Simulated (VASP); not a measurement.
# TeO5 (I4/m) in VASP: single point with PBE

Aim: the single point of TeO5 with PBE.

Everything below comes from runs of VASP 6.6.1. Logs are shortened: lines on timing, memory, paths and dates and some standing lists are left out, and cuts for length are marked.

### Step 1. The cell of the first run

The structure is tetragonal, space group I4/m (No. 87). Conventional cell: a = 6.374 Å, b = 6.374 Å, c = 3.736 Å, α = 90.00°, β = 90.00°, γ = 90.00°. Within 2.5 Å of Te (site symmetry 4/m) lie 6 O at 1.87 to 2.03 Å. O (site symmetry 4/m) has 2 Te at 1.87 Å and 4 O at 2.49 Å within 2.5 Å. Within 2.6 Å of O (site symmetry m) lie 3 O at 1.95 to 2.49 Å and 1 Te at 2.03 Å.

### Step 2. Single point, PBE

Input file INCAR:

```
SYSTEM = TeO5
ALGO     = Normal         ! electronic algorithm
EDIFF    = 1E-6           ! SCF threshold, eV
ENCUT    = 600            ! plane-wave cutoff, eV
GGA      = PE             ! functional
GGA_COMPAT= .False.      
ISIF     = 2              ! what is computed and relaxed
ISMEAR   = 0              ! smearing method
LASPH    = .True.         ! aspherical terms in the spheres
LCHARG   = .False.        ! write CHGCAR
LREAL    = .False.        ! projectors in reciprocal space
LWAVE    = .False.        ! write WAVECAR
NBANDS   = 27             ! bands
NELM     = 120            ! most SCF steps
PREC     = Accurate       ! precision mode
SIGMA    = 0.2            ! smearing width, eV
```

Input file KPOINTS:

```
k-points
0
Gamma
  5 5 5
  0 0 0
```

Input file POSCAR:

```
TeO5
1.0
   -3.1869809286      3.1869809286      1.8680242928
    3.1869809286     -3.1869809286      1.8680242928
    3.1869809286      3.1869809286     -1.8680242928
Te O
1 5
Direct
    0.0000000000      0.0000000000      0.0000000000
    0.5000000000      0.5000000000      0.0000000000
    0.7940919322      0.2432377323      0.0373296646
    0.7567622677      0.7940919322      0.5508541999
    0.2059080678      0.7567622677      0.9626703354
    0.2432377323      0.2059080678      0.4491458001
```

Potentials or basis: VASP PAW PBE potentials, release 64 (Te, O).

On the command line:

```console
$ cat potpaw_PBE.64/Te/POTCAR potpaw_PBE.64/O/POTCAR > POTCAR
$ mpirun -np 1 vasp_std > vasp.out
```

OUTCAR:

```text
SYSTEM = TeO5
   EDIFF = 1E-6
   ENCUT = 600
   GGA = PE
   ISIF = 2
   ISMEAR = 0
   LASPH = .True.
   LREAL = .False.
   NELM = 120
   PREC = Accurate

 ion  position               nearest neighbor table
   1  0.000  0.000  0.000-   2 1.87   2 1.87   6 2.03   4 2.03   3 2.03   5 2.03
   2  0.500  0.500  0.000-   1 1.87   1 1.87
   3  0.794  0.243  0.037-   5 1.95   5 1.95   1 2.03
   4  0.757  0.794  0.551-   6 1.95   6 1.95   1 2.03
   5  0.206  0.757  0.963-   3 1.95   3 1.95   1 2.03
   6  0.243  0.206  0.449-   4 1.95   4 1.95   1 2.03

  LATTYP: Found a body centered tetragonal cell.
 ALAT       =     6.3739618572
 C/A-ratio  =     0.5861422878

  Lattice vectors:

 A1 = (  -3.1869809286,   3.1869809286,   1.8680242928)
 A2 = (   3.1869809286,  -3.1869809286,   1.8680242928)
 A3 = (   3.1869809286,   3.1869809286,  -1.8680242928)

Analysis of symmetry for initial positions (statically):
=====================================================================
 Subroutine PRICEL returns:
 Original cell was already a primitive cell.

 Routine SETGRP: Setting up the symmetry group for a
 body centered tetragonal supercell.

 Subroutine GETGRP returns: Found  8 space group operations
 (whereof  8 operations were pure point group operations)
 out of a pool of 16 trial point group operations.

The static configuration has the point symmetry C_4h.

Analysis of symmetry for dynamics (positions and initial velocities):
=====================================================================
 Subroutine PRICEL returns:
 Original cell was already a primitive cell.

 Routine SETGRP: Setting up the symmetry group for a
 body centered tetragonal supercell.

 Subroutine GETGRP returns: Found  8 space group operations
 (whereof  8 operations were pure point group operations)
 out of a pool of 16 trial point group operations.

The dynamic configuration has the point symmetry C_4h.

 Subroutine INISYM returns: Found  8 space group operations
 (whereof  8 operations are pure point group operations),
 and found     1 'primitive' translations

----------------------------------------------------------------------------------------

                                     Primitive cell

[... 92 lines left out ...]
   ENCUT  =  600.0 eV  44.10 Ry    6.64 a.u.   9.74  9.74  9.74*2*pi/ulx,y,z
   NELM   =    120;   NELMIN=  2; NELMDL= -5     # of ELM steps
   EDIFF  = 0.1E-05   stopping-criterion for ELM
   LREAL  =      F    real-space projection
   EDIFFG = 0.1E-04   stopping-criterion for IOM
   NSW    =      0    number of steps for IOM
   IBRION =     -1    ionic relax: 0-MD 1-quasi-New 2-CG
   NFREE  =      0    steps in history (QN), initial steepest desc. (CG)
   ISIF   =      2    stress and relaxation
   ISYM   =      2    0-nonsym 1-usesym 2-fastsym
   POTIM  = 0.5000    time-step for ionic-motion
   TEBEG  =    0.0;   TEEND  =   0.0 temperature during run
   PSTRESS=    0.0 pullay stress
   NELECT =      36.0000    total number of electrons
   NUPDOWN=      -1.0000    fix difference up-down
   EMIN   =  10.00;   EMAX   =-10.00  energy-range for DOS
   EFERMI =   0.00;   METHOD = LEGACY
   ISMEAR =     0;   SIGMA  =   0.20  broadening in eV -4-tet -1-fermi 0-gaus
   EFERMI_NEDOS =   21; number of points for ismear=-14 and -15
   IALGO  =     38    algorithm
   IMIX   =      4    mixing-type and parameters
     AMIX     =   0.40;   BMIX     =  1.00
     AMIX_MAG =   1.60;   BMIX_MAG =  1.00
  volume/ion in A,a.u.               =      12.65        85.36
  Fermi-wavevector in a.u.,A,eV,Ry     =   1.276758  2.412722 22.178999  1.630110
  Thomas-Fermi vector in A             =   2.409396
   LORBIT       =      0    0 simple, 1 ext, 2 COOP (PROOUT), +10 PAW based schemes
   GGA     = PE    functional components
   LHFCALC =     F    Hartree Fock is set to
   AEXX    =    0.0000 exact exchange contribution
   IVDW    =     0    specifies the selected vdW correction
   LEPSILON=     F    determine dielectric tensor
   LRPA    =     F    only Hartree local field effects (RPA)
 non-spin polarized calculation
 Gauss-broadening in eV      SIGMA  =   0.20
  energy-cutoff  :      600.00
  volume of cell :       75.89
 maximum number of plane-waves:      2555
   NGX = 19   NGY = 19   NGZ = 19

 number of electron      35.9999987 magnetization

 Free energy of the ion-electron system (eV)
  ---------------------------------------------------
  ext. energy  EPLUGINS =         0.00000000
  ---------------------------------------------------
  free energy    TOTEN  =       -26.65485714 eV

  energy without entropy =      -26.63955787  energy(sigma->0) =      -26.64720751

 E-fermi :   2.4581     XC(G=0):  -9.7715

 val. band max:        2.4331189396   @ k =   0.0000   0.0000   0.0000
 cond. band min:       2.4733804931   @ k =  -0.2000  -0.2000   0.2000
 fundamental gap:      0.0402615535
 Fermi energy:         2.4581463139

 k-point     1 :       0.0000    0.0000    0.0000
  band No.  band energies     occupation
      1     -18.6986      2.00000
      2     -16.1208      2.00000
      3     -15.2787      2.00000
      4     -13.6080      2.00000
      5     -13.6080      2.00000
      6      -6.2445      2.00000
[... 619 lines left out ...]
     26      14.8605      0.00000
     27      14.8605      0.00000

------------------------ aborting loop because EDIFF is reached ----------------------------------------

  FORCE on cell =-STRESS in cart. coord.  units (eV):
  Direction    XX          YY          ZZ          XY          YZ          ZX
  --------------------------------------------------------------------------------------
  -------------------------------------------------------------------------------------
  Total        0.0421603      0.0421603     -0.3381026      0.0000002      0.0000000      0.0000000
  in kB        0.8900466      0.8900466     -7.1376904      0.0000033      0.0000000      0.0000000
  external PRESSURE =      -1.7858657 kB  Pullay stress =       0.0000000 kB

 VOLUME and BASIS-vectors are now :
 -----------------------------------------------------------------------------
  energy-cutoff  :      600.00
  volume of cell :       75.89
      direct lattice vectors                 reciprocal lattice vectors
    -3.186980929  3.186980929  1.868024293     0.000000000  0.156888294  0.267662472
     3.186980929 -3.186980929  1.868024293     0.156888294  0.000000000  0.267662472
     3.186980929  3.186980929 -1.868024293     0.156888294  0.156888294  0.000000000

 POSITION                                       TOTAL-FORCE (eV/Angst)
 -----------------------------------------------------------------------------------
      0.00000      0.00000      0.00000         0.000000      0.000000      0.000000
      0.00000      0.00000      1.86802         0.000000      0.000000      0.000000
     -1.63659      1.87453      1.86802         0.025330     -0.027018      0.000000
      1.87453      1.63659      1.86802        -0.027018     -0.025330      0.000000
      4.82357      1.31245      0.00000        -0.025330      0.027018     -0.000000
      1.31245      1.55039      0.00000         0.027018      0.025330     -0.000000
 -----------------------------------------------------------------------------------
    total drift:                                0.000000      0.000000     -0.000000

  FREE ENERGIE OF THE ION-ELECTRON SYSTEM (eV)
  ---------------------------------------------------
  free  energy   TOTEN  =       -26.6548571442 eV

  energy  without entropy=      -26.6395578681  energy(sigma->0) =      -26.64720751
```

stdout:

```text
POSCAR found type information on POSCAR TeO
 POSCAR found :  2 types and       6 ions
 scaLAPACK will be used
 LDA part: xc-table for (Slater+PW92), standard interpolation
 POSCAR, INCAR and KPOINTS ok, starting setup
 FFT: planning ... GRIDC
 FFT: planning ... GRID_SOFT
 FFT: planning ... GRID
 WAVECAR not read
 entering main loop
```

Run time: 56 s. Hardware: 1 thread of Intel Xeon 8481C, shared host; peak memory 0.25 GiB.

What came out:

| Property | Result |
| --- | --- |
| Free energy | -26.6549 eV |
| Pressure | -0.2 GPa |
| Largest force | 0.037 eV/Å |
| Band gap on the k mesh | 0.04 eV (least direct gap 1.00 eV) |

Forces in eV/Å, atoms in the order of the input:
```
Te   0.000  0.000  0.000
O    0.000  0.000  0.000
O    0.025 -0.027  0.000
O   -0.027 -0.025  0.000
O   -0.025  0.027  0.000
O    0.027  0.025  0.000
```

Stress tensor (GPa, compression positive):
```
 0.09  0.00  0.00
 0.00  0.09  0.00
 0.00  0.00 -0.71
```

Caveat: spin-orbit coupling is left out, which moves the levels of the heavy elements.
